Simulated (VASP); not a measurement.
Wanted: the native input for a VASP 6.6.1 run.

```yaml
Task: single point
Functional: revPBE
Potentials_or_basis: VASP PAW PBE potentials, release 64 (Te)
Cutoff: 520 eV
k_mesh: 10 × 10 × 8
Occupations: fermi-dirac, width 0.1 eV
Spin: no spin polarisation
Dipole_correction: no
Further_INCAR_settings: ALGO = Normal; EDIFF = 1e-07; NBANDS = 13
```

The structure of Te lies in POSCAR:

```
Te
1.0
    4.2179301345      0.0000000000      0.0000000000
   -2.1089650672      3.6528346479      0.0000000000
    0.0000000000      0.0000000000      4.5237016985
Te
2
Direct
    0.3333333333      0.6666666667      0.2500000000
    0.6666666667      0.3333333333      0.7500000000
```

This isn't the form of Te at room conditions, which is trigonal, of chains.

One way to write it, as run:

INCAR

```
SYSTEM = Te
PREC     = Accurate       ! precision mode
ENCUT    = 520            ! plane-wave cutoff, eV
EDIFF    = 1E-7           ! SCF threshold, eV
ISMEAR   = -1             ! smearing method
SIGMA    = 0.1            ! smearing width, eV
LREAL    = .FALSE.        ! projectors in reciprocal space
LASPH    = .TRUE.         ! aspherical terms in the spheres
NELM     = 100            ! most SCF steps
ALGO     = Normal         ! electronic algorithm
ISIF     = 2              ! what is computed and relaxed
LWAVE    = .FALSE.        ! write WAVECAR
LCHARG   = .FALSE.        ! write CHGCAR
GGA      = RE             ! functional
NBANDS   = 13             ! bands
```

KPOINTS

```
regular mesh
0
G
  10 10 8
  0 0 0
```

Potentials or basis: VASP PAW PBE potentials, release 64 (Te).

The run is started by

```console
$ cat potpaw_PBE.64/Te/POTCAR > POTCAR
$ mpirun -np 1 vasp_std > vasp.out
```

It gave:

```yaml
Pressure: -3.0 GPa
Band_gap_on_the_k_mesh: zero (bands 6 and 7 overlap by 1.78 eV)
```

Caveat: the cell stands under tension; the PAW data sets were made with another functional, which shifts forces and pressure a little; spin-orbit coupling is left out, which moves the levels of the heavy elements.

Run time: 18 s on 1 thread of Intel(R) Xeon(R) 6975P-C (Granite Rapids), with other jobs on the host, peak memory 0.2 GiB.
